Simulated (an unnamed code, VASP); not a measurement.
# Two plane-wave programs on Ga4SbP3

The input POSCAR:

```
Ga4SbP3
1.0
    3.9730057224      0.0000000000      0.0000000000
    0.0000000000      7.9537704257      0.0000000000
    0.0000000000      0.0000000000      5.6101828148
P Ga Sb
3 4 1
Direct
    0.0000000000      0.2384838180      0.0004492307
    0.5000000000      0.0000000000      0.5010812480
    0.0000000000      0.7615161820      0.0004492307
    0.5000000000      0.2304636185      0.7629870715
    0.0000000000      0.0000000000      0.2622631944
    0.5000000000      0.7695363815      0.7629870715
    0.0000000000      0.5000000000      0.2097062887
    0.5000000000      0.5000000000      0.5000766644
```

INCAR.step1

```
SYSTEM = Ga4SbP3
ALGO     = Normal         ! electronic algorithm
EDIFF    = 1E-4           ! SCF threshold, eV
ENCUT    = 520            ! plane-wave cutoff, eV
GGA      = PE             ! functional
ISMEAR   = 0              ! smearing method
LASPH    = .TRUE.         ! aspherical terms in the spheres
LCHARG   = .FALSE.        ! write CHGCAR
LREAL    = .FALSE.        ! projectors in reciprocal space
LWAVE    = .TRUE.         ! write WAVECAR
NBANDS   = 46             ! bands
NELM     = 60             ! most SCF steps
PREC     = Accurate       ! precision mode
SIGMA    = 0.01           ! smearing width, eV
```

INCAR.step2

```
SYSTEM = Ga4SbP3
ALGO     = Normal         ! electronic algorithm
EDIFF    = 1E-6           ! SCF threshold, eV
ENCUT    = 520            ! plane-wave cutoff, eV
ISIF     = 2              ! what is computed and relaxed
ISMEAR   = 0              ! smearing method
ISTART   = 1            
LASPH    = .TRUE.         ! aspherical terms in the spheres
LCHARG   = .FALSE.        ! write CHGCAR
LMIXTAU  = .TRUE.       
LREAL    = .FALSE.        ! projectors in reciprocal space
LWAVE    = .FALSE.        ! write WAVECAR
METAGGA  = R2SCAN         ! meta-GGA
NBANDS   = 46             ! bands
NELM     = 60             ! most SCF steps
PREC     = Accurate       ! precision mode
SIGMA    = 0.01           ! smearing width, eV
```

File KPOINTS:

```
k-points
0
G
  6 4 4
  0 0 0
```

Input for the unnamed code:

```yaml
crystal:
  lattice:
    - [3.9730057224, 0.0, 0.0]
    - [0.0, 7.9537704257, 0.0]
    - [0.0, 0.0, 5.6101828148]
  atoms:
    - { symbol: P, position: [0.0, 0.238483818, 0.0004492307] }
    - { symbol: Ga, position: [0.5, 0.2304636185, 0.7629870715] }
    - { symbol: P, position: [0.5, 0.0, 0.501081248] }
    - { symbol: Ga, position: [0.0, 0.0, 0.2622631944] }
    - { symbol: P, position: [0.0, 0.761516182, 0.0004492307] }
    - { symbol: Ga, position: [0.5, 0.7695363815, 0.7629870715] }
    - { symbol: Sb, position: [0.5, 0.5, 0.5000766644] }
    - { symbol: Ga, position: [0.0, 0.5, 0.2097062887] }
kpoints:
  mp_grid: { grid: [6, 4, 4] }
  band_path:
    path:
      - [0.0, 0.0, 0.0]
      - [0.5, 0.0, 0.0]
      - [0.5, 0.5, 0.0]
      - [0.0, 0.5, 0.0]
      - [0.0, 0.0, 0.5]
      - [0.5, 0.0, 0.5]
      - [0.5, 0.5, 0.5]
      - [0.0, 0.5, 0.5]
    npoints: 1
hamiltonian:
  xc: r2scan
scf:
  occupations: { method: fixed }
  n_extra_bands: 6
output:
  forces: true
  stress: true
  eigenvalues: true
  write_density: true
  write_potential: true
  elf: true
  volumetric_format: npy
```

Alike in both runs: task single point; functional r2SCAN; k mesh 6 × 4 × 4; no spin polarisation.

|  | VASP | unnamed code |
| --- | --- | --- |
| version | VASP 6.6.1 | unnamed code |
| potentials or method | VASP PAW PBE potentials, release 64 (P, Ga_d, Sb) | plane waves, PAW |
| plane-wave cutoff (eV) | 520 | 500 |
| occupations | gaussian, width 0.01 eV | fixed |
| valence electrons in the cell | 72 | 82 |

|  | VASP | unnamed code | unnamed code less VASP |
| --- | --- | --- | --- |
| gap on the k mesh at the Fermi level (eV) | 0.83 | 0.85 | +0.016 |
| pressure (GPa) | 0.0 | 0.0 | 0.00 |

VASP's potentials were made for PBE, not for r2SCAN. VASP's potentials hold 72 valence electrons a cell and the unnamed code's 82, so a difference there can come from the potentials and not from the codes.

Spin-orbit coupling is off throughout.

Cost of the runs:

- unnamed code: 24 s of wall time on 4 threads of an Arm Neoverse V1, started by `dft run input.yaml --threads 4 --pin off --max-ram 6451MiB --backend cpu --events-out ev --progress --plain --runs-dir out`.

Each time is that of a single run on a shared host, so it is rough. A time includes anything else that the run computed. The unnamed code was a development build.
